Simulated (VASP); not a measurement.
Set up this calculation in VASP 6.6.1, as the native input.

```
Task                   : single point
Functional             : PBE
Potentials or basis    : VASP PAW PBE potentials, release 64 (Si)
Cutoff                 : 400 eV
k mesh                 : 2 × 2 × 2
Occupations            : fermi-dirac, width 0.02 eV
Spin                   : no spin polarisation
Dipole correction      : no
Further INCAR settings : ALGO = Normal; EDIFF = 1e-06; NBANDS = 48
```

The structure of Si (a cell with a defect) lies in POSCAR:

```
Si
1.0
    0.0000000000      5.4300000000      5.4300000000
    5.4300000000      0.0000000000      5.4300000000
    5.4300000000      5.4300000000      0.0000000000
Si
17
Direct
   -0.0088248619     -0.0079915285      0.0246075506
    0.1215057090      0.1224928177      0.1350696133
    0.0003818600      0.0012557090      0.5074941989
    0.1154686004      0.1161531308      0.6520623389
    0.0166212707      0.4936757827     -0.0041840700
    0.1214856354      0.6207195212      0.1350869245
    0.0003444751      0.4907151934      0.5075216390
    0.1638262431      0.6072523941      0.6215080110
    0.4927648250      0.0175060773     -0.0041567219
    0.6198378453      0.1224061694      0.1351133517
    0.4900768877      0.0010680479      0.5075848066
    0.6064081031      0.1647885820      0.6214758748
    0.4927569982      0.4936652855     -0.0041474217
    0.6494427256      0.6502705341      0.0498084715
    0.5223279006      0.5233118785      0.4308142726
    0.6063761510      0.6071326888      0.6214730203
    0.7875381215      0.7882152855      0.6358685083
```

One way to write it, as run:

INCAR

```
SYSTEM = Si
ALGO = Normal
EDIFF = 1E-6
ENCUT = 400
GGA = PE
GGA_COMPAT = .FALSE.
ISIF = 2
ISMEAR = -1
LASPH = .TRUE.
LCHARG = .TRUE.
LELF = .TRUE.
LREAL = .FALSE.
LVHAR = .TRUE.
LWAVE = .FALSE.
NBANDS = 48
NELM = 120
PREC = Accurate
SIGMA = 0.02
```

KPOINTS

```
k-points
0
G
  2 2 2
  0 0 0
```

Potentials or basis: VASP PAW PBE potentials, release 64 (Si).

Run with:

```console
$ cat potpaw_PBE.64/Si/POTCAR > POTCAR
$ mpirun -np 1 vasp_std > vasp.out
```

Results of the run:

```
Pressure               : 4.3 GPa
Largest force          : 0.019 eV/Å
Band gap on the k mesh : zero (bands 34 and 35 overlap by 0.08 eV)
```

Caveat: the k points lie up to 0.50 Å⁻¹ apart.

Wall time 2.3 min on 1 thread of Intel(R) Xeon(R) Processor (Emerald Rapids) (shared host), peak memory 0.34 GiB.
